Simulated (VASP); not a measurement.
Set up this calculation in VASP 6.6.1, as the native input.

```yaml
Task: single point
Functional: PBE
Potentials_or_basis: VASP PAW PBE potentials, release 64 (Zn, O)
Cutoff: 600 eV
k_mesh: 6 × 6 × 6
Occupations: gaussian, width 0.2 eV
Spin: no spin polarisation
Dipole_correction: no
Further_INCAR_settings: ALGO = Normal; EDIFF = 1e-06; NBANDS = 22
```

The structure of Zn2O lies in POSCAR:

```
Zn2O
1.0
    4.0289425847      0.0000000000      0.0000000000
   -2.0144712924      3.4891666288      0.0000000000
    0.0000000000      0.0000000000      3.0268862785
Zn O
2 1
Direct
    0.3333333333      0.6666666667      0.5000000000
    0.6666666667      0.3333333333      0.5000000000
    0.0000000000      0.0000000000      0.0000000000
```

The cell was generated, and may not be a known phase.

One way to write it, as run:

INCAR

```
PREC = Accurate ; ENCUT = 600
EDIFF = 1E-6 ; ISMEAR = 0
SIGMA = 0.2 ; LREAL = False
LASPH = True ; NELM = 120
ALGO = Normal ; ISIF = 2
LWAVE = False ; LCHARG = False
GGA = PE ; NBANDS = 22
GGA_COMPAT = False
```

KPOINTS

```
regular mesh
0
Gamma
  6 6 6
```

Potentials or basis: VASP PAW PBE potentials, release 64 (Zn, O).

Launch:

```bash
$ cat potpaw_PBE.64/Zn/POTCAR potpaw_PBE.64/O/POTCAR > POTCAR
$ mpirun -np 1 vasp_std > vasp.out
```

Results of the run:

```
Pressure               : 0.4 GPa
Band gap on the k mesh : zero (bands 15 and 16 overlap by 1.72 eV)
```

Run time: 29 s on 1 thread of Intel(R) Xeon(R) Processor (Emerald Rapids) (shared host), peak memory 0.17 GiB.
